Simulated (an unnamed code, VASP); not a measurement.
One calculation of Si3N4, two programs

The input INCAR:

```
  PREC = Accurate
  ENCUT = 600
  EDIFF = 1E-6
  ISMEAR = 0
  SIGMA = 0.01
  LREAL = False
  LASPH = True
  NELM = 80
  ALGO = Normal
  ISIF = 3
  LWAVE = False
  LCHARG = False
  GGA = PE
  IBRION = 2
  NSW = 80
  EDIFFG = -0.005
```

The input KPOINTS:

```
regular mesh
0
Gamma
  4 4 10
```

Contents of POSCAR:

```
Si3N4
1.0
    7.6045444000      0.0000000000      0.0000000000
   -3.8022722000      6.5857287000      0.0000000000
    0.0000000000      0.0000000000      2.9051991000
Si N
6 8
Direct
    0.2310824300      0.8249461500      0.7500000000
    0.4061362800      0.2310824300      0.2500000000
    0.8249461500      0.5938637200      0.2500000000
    0.1750538500      0.4061362800      0.7500000000
    0.5938637200      0.7689175700      0.7500000000
    0.7689175700      0.1750538500      0.2500000000
    0.3333333300      0.6666666700      0.7500000000
    0.6666666700      0.3333333300      0.2500000000
    0.9691944900      0.6698534000      0.7500000000
    0.2993410900      0.9691944900      0.2500000000
    0.6698534000      0.7006589100      0.2500000000
    0.3301466000      0.2993410900      0.7500000000
    0.0308055100      0.3301466000      0.2500000000
    0.7006589100      0.0308055100      0.7500000000
```

Input for the unnamed code:

```yaml
crystal:
  lattice:
    - [7.6045444, 0.0, 0.0]
    - [-3.8022722, 6.5857287, 0.0]
    - [0.0, 0.0, 2.9051991]
  atoms:
    - { symbol: Si, position: [0.23108243, 0.82494615, 0.75] }
    - { symbol: Si, position: [0.40613628, 0.23108243, 0.25] }
    - { symbol: Si, position: [0.82494615, 0.59386372, 0.25] }
    - { symbol: Si, position: [0.17505385, 0.40613628, 0.75] }
    - { symbol: Si, position: [0.59386372, 0.76891757, 0.75] }
    - { symbol: Si, position: [0.76891757, 0.17505385, 0.25] }
    - { symbol: "N", position: [0.33333333, 0.66666667, 0.75] }
    - { symbol: "N", position: [0.66666667, 0.33333333, 0.25] }
    - { symbol: "N", position: [0.96919449, 0.6698534, 0.75] }
    - { symbol: "N", position: [0.29934109, 0.96919449, 0.25] }
    - { symbol: "N", position: [0.6698534, 0.70065891, 0.25] }
    - { symbol: "N", position: [0.3301466, 0.29934109, 0.75] }
    - { symbol: "N", position: [0.03080551, 0.3301466, 0.25] }
    - { symbol: "N", position: [0.70065891, 0.03080551, 0.75] }
basis:
  ecutwfc: 420
  xc_grid: 2
hamiltonian:
  xc: pbe
  pseudopotentials: { kind: paw, paw: { folder: soft_1 } }
kpoints:
  mp_grid: { grid: [4, 4, 10] }
scf:
  occupations: { method: fixed }
  max_iter: 100
relax:
  f_tol: 0.005
  max_steps: 60
  cell: {}
output:
  forces: true
  stress: true
checkpoint:
  write: "../cell.run"
  compress: false
  write_wavefunctions: false
  write_every: 100000
```

Alike in both runs: task relaxation of cell and atoms; functional PBE; k mesh 4 × 4 × 10; no spin polarisation.

|  | VASP | unnamed code |
| --- | --- | --- |
| version | VASP 6.6.1 | unnamed code |
| potentials or method | VASP PAW PBE potentials, release 64 (Si, N) | plane-wave PAW DFT |
| plane-wave cutoff (eV) | 600 | 420 |
| occupations | gaussian, width 0.01 eV | fixed |
| valence electrons in the cell | 64 | 64 |

The unnamed code gave:

- gap on the k mesh at the Fermi level, each at its own relaxed structure (eV): 4.26
- relaxed volume (Å³/atom): 10.63
- relaxed length of the cell vector where the two differ most in proportion (Å): 2.926

What did VASP give for the same quantities?

gap on the k mesh at the Fermi level, each at its own relaxed structure (eV): 4.26; relaxed volume (Å³/atom): 10.62; relaxed length of the cell vector where the two differ most in proportion (Å): 2.925.

The unnamed code's warnings: band table not solved further.

Cost of the runs:

|  | unnamed code | VASP |
| --- | --- | --- |
| wall time | 7.1 s | not given |
| run on | 4 threads | 1 core |
| processor | AMD EPYC 7R13 (Zen 3) | Intel Xeon 6975P-C (Granite Rapids) |
| GPUs | 1 NVIDIA H100 GPU | none |
| launch command | not recorded | `mpirun -np 1 vasp_std > vasp.out` |

Each run was timed once on a shared host, so it is rough. The unnamed code's time covers its whole relaxation, of 8 steps. The unnamed code was a development build.
